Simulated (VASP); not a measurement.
Set up this calculation in VASP 6.6.1, as the native input.

```
Task                   : single point
Functional             : PBE
Potentials or basis    : VASP PAW PBE potentials, release 64 (V_sv)
Cutoff                 : 520 eV
k mesh                 : 16 × 16 × 16
Occupations            : fermi-dirac, width 0.15 eV
Spin                   : collinear spin, ferromagnetic start
Starting moments       : [1.5] μB
Dipole correction      : no
Further INCAR settings : ALGO = Normal; EDIFF = 1e-06; NBANDS = 16
```

The structure of V lies in POSCAR:

```
V
1.0
   -1.4988666745      1.4988666745      1.4988666745
    1.4988666745     -1.4988666745      1.4988666745
    1.4988666745      1.4988666745     -1.4988666745
V
1
Direct
    0.0000000000      0.0000000000      0.0000000000
```

One way to write it, as run:

INCAR

```
SYSTEM = V
PREC = Accurate ; ENCUT = 520
EDIFF = 1E-6 ; ISMEAR = -1
SIGMA = 0.15 ; LREAL = .FALSE.
LASPH = .TRUE. ; NELM = 150
ALGO = Normal ; ISIF = 2
LWAVE = .FALSE. ; LCHARG = .FALSE.
ISPIN = 2 ; MAGMOM = 1.5
LORBIT = 11 ; LMAXMIX = 4
GGA = PE ; NBANDS = 16
```

KPOINTS

```
Automatic mesh
0
G
  16 16 16
  0 0 0
```

Potentials or basis: VASP PAW PBE potentials, release 64 (V_sv).

The run is started by

```bash
$ cat potpaw_PBE.64/V_sv/POTCAR > POTCAR
$ mpirun -np 1 vasp_std > vasp.out
```

Results of the run:

The pressure is 0.9 GPa, the net moment is 0.00 μB per cell and the valence electrons inside the program's atomic spheres are V 11.65.

Wall time 31 s on 1 thread of AMD EPYC 9R45 96-Core Processor (Zen 5) (shared host), peak memory 0.13 GiB.
